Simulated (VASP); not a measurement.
# Rh (Fd-3m) in VASP: a series of runs

Runs on Rh. Level: r2SCAN. Tasks: relaxation of cell and atoms, single point.

Everything below comes from runs of VASP 6.6.1. Logs are shortened: lines on timing, memory, paths and dates and some standing lists are left out, and cuts for length are marked.

### 1 The cell of the first run

It takes space group Fd-3m (No. 227, cubic). Conventional cell: a = 5.296 Å, b = 5.296 Å, c = 5.296 Å, α = 90.00°, β = 90.00°, γ = 90.00°. Rh (site symmetry -43m) has 4 Rh at 2.29 Å within 3.0 Å.

This isn't the form of Rh at room conditions, which is fcc.

### 2 Relaxation of cell and atoms, r2SCAN, collinear spin, ferromagnetic start

POSCAR reads:

```
Rh
1.0
    0.0000000000      2.6478639740      2.6478639740
    2.6478639740      0.0000000000      2.6478639740
    2.6478639740      2.6478639740      0.0000000000
Rh
2
Direct
    0.1250000000      0.1250000000      0.1250000000
    0.8750000000      0.8750000000      0.8750000000
```

INCAR.step1 reads:

```
SYSTEM = Rh
PREC = Accurate
ENCUT = 600
ISMEAR = -1
SIGMA = 0.05
LREAL = .FALSE.
LASPH = .TRUE.
NELM = 150
ISPIN = 2
MAGMOM = 1 1
LMAXMIX = 4
GGA = PE
ALGO = Normal
EDIFF = 1E-4
LWAVE = .TRUE.
LCHARG = .FALSE.
```

INCAR.step2 reads:

```
SYSTEM = Rh
PREC = Accurate
ENCUT = 600
EDIFF = 1E-6
ISMEAR = -1
SIGMA = 0.05
LREAL = .FALSE.
LASPH = .TRUE.
NELM = 150
ALGO = Normal
ISIF = 3
LWAVE = .FALSE.
LCHARG = .FALSE.
ISPIN = 2
MAGMOM = 1 1
LORBIT = 11
LMAXMIX = 4
METAGGA = R2SCAN
LMIXTAU = .TRUE.
IBRION = 2
NSW = 80
EDIFFG = -0.01
ISTART = 1
```

KPOINTS reads:

```
Automatic mesh
0
G
  10 10 10
  0 0 0
```

Potentials or basis: VASP PAW PBE potentials, release 64 (Rh_pv).

Started as:

```
$ cat potpaw_PBE.64/Rh_pv/POTCAR > POTCAR
$ cp INCAR.step1 INCAR
$ mpirun -np 1 vasp_std > vasp.out
$ cp INCAR.step2 INCAR
$ mpirun -np 1 vasp_std > vasp.out
```

OUTCAR:

```text
SYSTEM = Rh
   PREC = Accurate
   ENCUT = 600
   EDIFF = 1E-6
   ISMEAR = -1
   LREAL = .FALSE.
   LASPH = .TRUE.
   NELM = 150
   ISIF = 3
   ISPIN = 2
   LORBIT = 11
   METAGGA = R2SCAN
   IBRION = 2
   NSW = 80
   EDIFFG = -0.01
   ISTART = 1

 ion  position               nearest neighbor table
   1  0.125  0.125  0.125-   2 2.29   2 2.29   2 2.29   2 2.29
   2  0.875  0.875  0.875-   1 2.29   1 2.29   1 2.29   1 2.29

  LATTYP: Found a face centered cubic cell.
 ALAT       =     5.2957279480

  Lattice vectors:

 A1 = (   0.0000000000,   2.6478639740,   2.6478639740)
 A2 = (   2.6478639740,   0.0000000000,   2.6478639740)
 A3 = (   2.6478639740,   2.6478639740,   0.0000000000)

Analysis of symmetry for initial positions (statically):
=====================================================================
 Subroutine PRICEL returns:
 Original cell was already a primitive cell.

 Routine SETGRP: Setting up the symmetry group for a
 face centered cubic supercell.

 Subroutine GETGRP returns: Found 48 space group operations
 (whereof 12 operations were pure point group operations)
 out of a pool of 48 trial point group operations.

The static configuration has the point symmetry D_3d.
 The point group associated with its full space group is O_h .

Analysis of symmetry for dynamics (positions and initial velocities):
=====================================================================
 Subroutine PRICEL returns:
 Original cell was already a primitive cell.

 Routine SETGRP: Setting up the symmetry group for a
 face centered cubic supercell.

 Subroutine GETGRP returns: Found 48 space group operations
 (whereof 12 operations were pure point group operations)
 out of a pool of 48 trial point group operations.

The dynamic configuration has the point symmetry D_3d.
 The point group associated with its full space group is O_h .

Analysis of structural, dynamic, and magnetic symmetry:
=====================================================================
 Subroutine PRICEL returns:
 Original cell was already a primitive cell.

 Routine SETGRP: Setting up the symmetry group for a
 face centered cubic supercell.

 Subroutine GETGRP returns: Found 48 space group operations
 (whereof 12 operations were pure point group operations)
 out of a pool of 48 trial point group operations.

The overall configuration has the point symmetry D_3d.
 The point group associated with its full space group is O_h .

 Subroutine INISYM returns: Found 48 space group operations
 (whereof 12 operations are pure point group operations),
 and found     1 'primitive' translations

----------------------------------------------------------------------------------------

                                     Primitive cell

  volume of cell :      37.1293

  direct lattice vectors                    reciprocal lattice vectors
     0.000000000  2.647863974  2.647863974    -0.188831452  0.188831452  0.188831452
     2.647863974  0.000000000  2.647863974     0.188831452 -0.188831452  0.188831452
     2.647863974  2.647863974  0.000000000     0.188831452  0.188831452 -0.188831452

  length of vectors
     3.744645143  3.744645143  3.744645143     0.327065670  0.327065670  0.327065670

  position of ions in fractional coordinates (direct lattice)
     0.125000000  0.125000000  0.125000000
     0.875000000  0.875000000  0.875000000

  ion indices of the primitive-cell ions
   primitive index   ion index
                 1           1
                 2           2

----------------------------------------------------------------------------------------

 KPOINTS: Automatic mesh

Automatic generation of k-mesh.
 Grid dimensions read from file:
 generate k-points for:   10   10   10

 Generating k-lattice:

  Cartesian coordinates                     Fractional coordinates (reciprocal lattice)
    -0.018883145  0.018883145  0.018883145     0.100000000  0.000000000  0.000000000
     0.018883145 -0.018883145  0.018883145     0.000000000  0.100000000  0.000000000
     0.018883145  0.018883145 -0.018883145     0.000000000  0.000000000  0.100000000

  Length of vectors
     0.032706567  0.032706567  0.032706567

  Shift w.r.t. Gamma in fractional coordinates (k-lattice)
     0.000000000  0.000000000  0.000000000

 Subroutine IBZKPT returns following result:
 ===========================================

 Found     47 irreducible k-points:

 Following reciprocal coordinates:
            Coordinates               Weight
  0.000000  0.000000  0.000000      1.000000
  0.100000  0.000000  0.000000      8.000000
  0.200000  0.000000  0.000000      8.000000
  0.300000  0.000000  0.000000      8.000000
  0.400000  0.000000  0.000000      8.000000
  0.500000  0.000000  0.000000      4.000000
[... 16 lines left out ...]
  0.300000  0.300000  0.000000      6.000000
  0.400000  0.300000  0.000000     24.000000
 [... further k-points ...]
   k-points           NKPTS =     47   k-points in BZ     NKDIM =     47   number of bands    NBANDS=     20
   number of dos      NEDOS =    301   number of ions     NIONS =      2
   total plane-waves  NPLWV =  27000
   dimension x,y,z NGX =    30 NGY =   30 NGZ =   30
   dimension x,y,z NGXF=    60 NGYF=   60 NGZF=   60
   ions per type =               2
   NGX,Y,Z   is equivalent  to a cutoff of  13.32, 13.32, 13.32 a.u.
   NGXF,Y,Z  is equivalent  to a cutoff of  26.64, 26.64, 26.64 a.u.
 SYSTEM =  Rh
   PREC   = accura    normal or accurate (medium, high low for compatibility)
   ISTART =      1    job   : 0-new  1-cont  2-samecut
   ICHARG =      0    charge: 1-file 2-atom 10-const
   ISPIN  =      2    spin polarized calculation?
   LNONCOLLINEAR =      F non collinear calculations
   LSORBIT =      F    spin-orbit coupling
   LASPH  =      T    aspherical Exc in radial PAW
   ENCUT  =  600.0 eV  44.10 Ry    6.64 a.u.   7.48  7.48  7.48*2*pi/ulx,y,z
   NELM   =    150;   NELMIN=  2; NELMDL=  0     # of ELM steps
   EDIFF  = 0.1E-05   stopping-criterion for ELM
   LREAL  =      F    real-space projection
   EDIFFG = -.1E-01   stopping-criterion for IOM
   NSW    =     80    number of steps for IOM
   IBRION =      2    ionic relax: 0-MD 1-quasi-New 2-CG
   NFREE  =      1    steps in history (QN), initial steepest desc. (CG)
   ISIF   =      3    stress and relaxation
   ISYM   =      2    0-nonsym 1-usesym 2-fastsym
   POTIM  = 0.5000    time-step for ionic-motion
   TEBEG  =    0.0;   TEEND  =   0.0 temperature during run
   PSTRESS=    0.0 pullay stress
   NELECT =      30.0000    total number of electrons
   NUPDOWN=      -1.0000    fix difference up-down
   EMIN   =  10.00;   EMAX   =-10.00  energy-range for DOS
   EFERMI =   0.00;   METHOD = LEGACY
   ISMEAR =    -1;   SIGMA  =   0.05  broadening in eV -4-tet -1-fermi 0-gaus
   EFERMI_NEDOS =   21; number of points for ismear=-14 and -15
   IALGO  =     38    algorithm
   IMIX   =      4    mixing-type and parameters
     AMIX     =   0.40;   BMIX     =  1.00
     AMIX_MAG =   1.60;   BMIX_MAG =  1.00
  volume/ion in A,a.u.               =      18.56       125.28
  Fermi-wavevector in a.u.,A,eV,Ry     =   1.524788  2.881432 31.633269  2.324980
  Thomas-Fermi vector in A             =   2.633047
   LORBIT       =     11    0 simple, 1 ext, 2 COOP (PROOUT), +10 PAW based schemes
   METAGGA = R2SCAN    functional components
   LHFCALC =     F    Hartree Fock is set to
   AEXX    =    0.0000 exact exchange contribution
   IVDW    =     0    specifies the selected vdW correction
   LEPSILON=     F    determine dielectric tensor
   LRPA    =     F    only Hartree local field effects (RPA)
 conjugate gradient relaxation of ions
 spin polarized calculation
  energy-cutoff  :      600.00
  volume of cell :       37.13
 maximum number of plane-waves:      1266
 NGX is ok and might be reduce to    30

--------------------------------------- Ionic step        1  -------------------------------------------

 number of electron      30.0000011 magnetization      -0.0000490

 number of electron      30.0000011 magnetization       0.0000003

 Free energy of the ion-electron system (eV)
  ---------------------------------------------------
  ext. energy  EPLUGINS =         0.00000000
  ---------------------------------------------------
  free energy    TOTEN  =       -45.86364555 eV

  energy without entropy =      -45.83963362  energy(sigma->0) =      -45.85163959

------------------------ aborting loop because EDIFF is reached ----------------------------------------

  FORCE on cell =-STRESS in cart. coord.  units (eV):
  Direction    XX          YY          ZZ          XY          YZ          ZX
  --------------------------------------------------------------------------------------
  -------------------------------------------------------------------------------------
  Total        4.1032319      4.1032319      4.1032319     -0.0000000      0.0000000     -0.0000000
  in kB      177.0596632    177.0596632    177.0596632     -0.0000000      0.0000000     -0.0000000
  external PRESSURE =     177.0596632 kB  Pullay stress =       0.0000000 kB
[... 93 lines left out ...]
  FREE ENERGIE OF THE ION-ELECTRON SYSTEM (eV)
  ---------------------------------------------------
  free  energy   TOTEN  =       -46.0524341811 eV

  energy  without entropy=      -46.0255887884  energy(sigma->0) =      -46.03901148

[... ionic steps 4 to 14 ...]

--------------------------------------- Ionic step       15  -------------------------------------------

 number of electron      30.0000002 magnetization      -0.0000000

------------------------ aborting loop because EDIFF is reached ----------------------------------------
[... 67 lines left out ...]
--------------------------------------- Ionic step       17  -------------------------------------------

 number of electron      30.0000002 magnetization      -0.0000000

 Free energy of the ion-electron system (eV)
  ---------------------------------------------------
  ext. energy  EPLUGINS =         0.00000000
  ---------------------------------------------------
  free energy    TOTEN  =       -46.05300700 eV

  energy without entropy =      -46.02630059  energy(sigma->0) =      -46.03965380

 E-fermi :   6.5944     XC(G=0): -11.9845

 val. band max:        6.5823782245   @ k =   0.5000   0.2000   0.0000
 cond. band min:       6.5971926907   @ k =   0.4000   0.4000   0.0000
 fundamental gap:      0.0148144662
 Fermi energy:         6.5944343361

 spin component 1

 k-point     1 :       0.0000    0.0000    0.0000
  band No.  band energies     occupation
      1     -42.1018      1.00000
      2     -42.1018      1.00000
      3     -42.1018      1.00000
      4     -41.3981      1.00000
      5     -41.3981      1.00000
      6     -41.3981      1.00000
[... 541 lines left out ...]
     19      12.9369      0.00000
     20      13.0935      0.00000

 [... further k-points ...]

 spin component 2

 k-point     1 :       0.0000    0.0000    0.0000
  band No.  band energies     occupation
      1     -42.1018      1.00000
      2     -42.1018      1.00000
      3     -42.1018      1.00000
      4     -41.3981      1.00000
      5     -41.3981      1.00000
      6     -41.3981      1.00000
[... 572 lines left out ...]
  FREE ENERGIE OF THE ION-ELECTRON SYSTEM (eV)
  ---------------------------------------------------
  free  energy   TOTEN  =       -46.0530070017 eV

  energy  without entropy=      -46.0263005930  energy(sigma->0) =      -46.03965380

 reached required accuracy - stopping structural energy minimisation

 total charge

# of ion       s       p       d       tot
------------------------------------------
    1        0.472   6.225   7.177  13.874
    2        0.472   6.225   7.177  13.874
--------------------------------------------------
tot          0.944  12.451  14.354  27.749

 magnetization (x)

# of ion       s       p       d       tot
------------------------------------------
    1        0.000  -0.000  -0.000  -0.000
    2        0.000  -0.000  -0.000  -0.000
--------------------------------------------------
tot          0.000  -0.000  -0.000  -0.000
```

Run time: 24 min. Hardware: 1 thread of Intel Xeon Platinum 8488C (Sapphire Rapids), shared host; peak memory 0.25 GiB.

What came out:

```yaml
Free_energy: -46.0530 eV
Relaxed_volume: 20.45 Å³/atom
Relaxed_cell: a = 3.867 Å, b = 3.867 Å, c = 3.867 Å, α = 60.00°, β = 60.00°, γ = 60.00°
Space_group_after_relaxing_to_0.1_Å: Fd-3m (No. 227)
Energy_gained_by_relaxing: 94.7 meV/atom
Ionic_steps: 17
Pressure_after_relaxing: 0.1 GPa
Band_gap_on_the_k_mesh: zero (filled and empty bands overlap)
Net_moment: 0.00 μB per cell
Valence_electrons_inside_the_program's_atomic_spheres: Rh 13.87
```

The path:
| step | energy change (eV) | largest force (eV/Å) | pressure (GPa) | volume (Å³) |
| --- | --- | --- | --- | --- |
| 1 | 0.0000 | 0.0000 | 17.71 | 37.13 |
| 2 | 0.3393 | 0.0000 | -16.64 | 49.28 |
| 3 | -0.1888 | 0.0000 | -0.81 | 41.13 |
| 4 | -0.1894 | 0.0000 | -0.10 | 40.93 |
| 5 | -0.1893 | 0.0000 | 0.18 | 40.86 |
| 6 | -0.1893 | 0.0000 | 0.16 | 40.86 |
| 7 | -0.1893 | 0.0000 | 0.16 | 40.86 |
| 8 | -0.1893 | 0.0000 | 0.16 | 40.86 |
| 9 | -0.1893 | 0.0000 | 0.16 | 40.86 |
| 10 | -0.1893 | 0.0000 | 0.16 | 40.86 |
| 11 | -0.1893 | 0.0000 | 0.15 | 40.86 |
| 12 | -0.1893 | 0.0000 | 0.15 | 40.86 |
| 13 | -0.1893 | 0.0000 | 0.14 | 40.86 |
| 14 | -0.1893 | 0.0000 | 0.15 | 40.87 |
| 15 | -0.1894 | 0.0000 | 0.14 | 40.87 |
| 16 | -0.1894 | 0.0000 | 0.11 | 40.88 |
| 17 | -0.1894 | 0.0000 | 0.07 | 40.90 |

Final structure:
```xyz
2
Lattice="0.0000 2.7346 2.7346 2.7346 0.0000 2.7346 2.7346 2.7346 0.0000" Properties=species:S:1:pos:R:3 pbc="T T T"
Rh    0.6836    0.6836    0.6836
Rh    4.7855    4.7855    4.7855
```

Levels at points of the mesh, in eV from the Fermi level:
Spin up:
| k point | band 13 | band 14 | band 15 | band 16 | band 17 | band 18 |
| --- | --- | --- | --- | --- | --- | --- |
| (0.00, 0.00, 0.00) | -1.52 | -1.52 | -1.52 | 0.34 | 0.34 | 13.30 |
| (0.50, 0.00, 0.00) | -1.04 | -1.04 | -0.69 | 0.05 | 0.05 | 1.99 |
| (0.50, 0.50, 0.00) | -2.32 | -2.32 | 0.32 | 0.32 | 2.48 | 2.48 |
Spin down:
```tsv
k point	band 13	band 14	band 15	band 16	band 17	band 18
(0.00, 0.00, 0.00)	-1.52	-1.52	-1.52	0.34	0.34	13.30
(0.50, 0.00, 0.00)	-1.04	-1.04	-0.69	0.05	0.05	1.99
(0.50, 0.50, 0.00)	-2.32	-2.32	0.32	0.32	2.48	2.48
```

Caveat: the PAW data sets were made with another functional, which shifts forces and pressure a little.

[end of part 1 of 2]

The gap in the log of VASP goes by the Fermi energy; the results here count the filled bands.